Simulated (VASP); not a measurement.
The system is W2CN4.

```
W C N
1.0
     2.89052    0.00000    0.00000
    -1.44526    2.50326    0.00000
     0.00000    0.00000   10.64567
W C N
2 1 4
Direct
  0.00000 0.00000 0.26068
  0.00000 0.00000 0.73932
  0.00000 0.00000 0.50000
  0.33333 0.66667 0.86488
  0.66667 0.33333 0.13512
  0.66667 0.33333 0.38703
  0.33333 0.66667 0.61297
```

The cell was generated, and may not be a known phase.

| Quantity | Value |
| --- | --- |
| Program | VASP 6.6.1 |
| Task | relaxation of cell and atoms |
| Functional | PBE |
| Potentials or basis | VASP PAW PBE potentials, release 64 (W_sv, C, N) |
| Cutoff | 600 eV |
| k mesh | 5 × 5 × 1 |
| Occupations | gaussian, width 0.15 eV |
| Spin | no spin polarisation |

At the start: pressure -9.9 GPa; volume 11.00 Å³/atom.

Problem. How do energy, volume and symmetry change on relaxing?

Solution. Over 13 steps the energy falls by 167.1 meV/atom and the volume is 10.91 Å³/atom (-0.8 %); space group P-3m1 (No. 164, to 0.1 Å) before and after.

Step by step:
| step | energy change (eV) | largest force (eV/Å) | pressure (GPa) | volume (Å³) |
| --- | --- | --- | --- | --- |
| 1 | 0.0000 | 4.2394 | -9.92 | 77.03 |
| 2 | 0.6116 | 6.8794 | 41.34 | 69.51 |
| 3 | -1.0702 | 0.6973 | 6.30 | 73.48 |
| 4 | -1.0764 | 0.4054 | 7.71 | 73.26 |
| 5 | -1.0870 | 0.7680 | -7.06 | 77.71 |
| 6 | -1.1525 | 0.3981 | -0.42 | 75.51 |
| 7 | -1.1632 | 0.1511 | 0.37 | 75.61 |
| 8 | -1.1635 | 0.1023 | 0.53 | 75.63 |
| 9 | -1.1650 | 0.1544 | -0.46 | 75.99 |
| 10 | -1.1652 | 0.1030 | -0.24 | 75.91 |
| 11 | -1.1673 | 0.1123 | 0.20 | 75.98 |
| 12 | -1.1685 | 0.1140 | 0.75 | 76.08 |
| 13 | -1.1699 | 0.0386 | 0.16 | 76.38 |

Final structure:
```xyz
7
Lattice="2.9307 0.0000 0.0000 -1.4654 2.5381 0.0000 0.0000 0.0000 10.2687" Properties=species:S:1:pos:R:3 pbc="T T T"
W    -1.4654    2.5381    2.5771
W     0.0000    0.0000    7.6915
C     0.0000    0.0000    5.1343
N     0.0000    1.6920    8.7715
N     1.4654    0.8460    1.4972
N     1.4654    0.8460    3.9296
N     0.0000    1.6920    6.3391
```

Caveat: the k points lie up to 0.61 Å⁻¹ apart in the final cell, too coarse for converged energies and pressures of a metal; the relaxation stopped at a loose force limit of 0.08 eV/Å, so its end isn't a converged minimum.

Run time: the PBE cell relaxation behind this (7 atoms in its input) took 3.8 min (wall time) on one MPI rank of Intel Xeon 8481C. Launch command: `mpirun -np 1 vasp_std > vasp.out`. The host was shared with other jobs, which can slow a run.
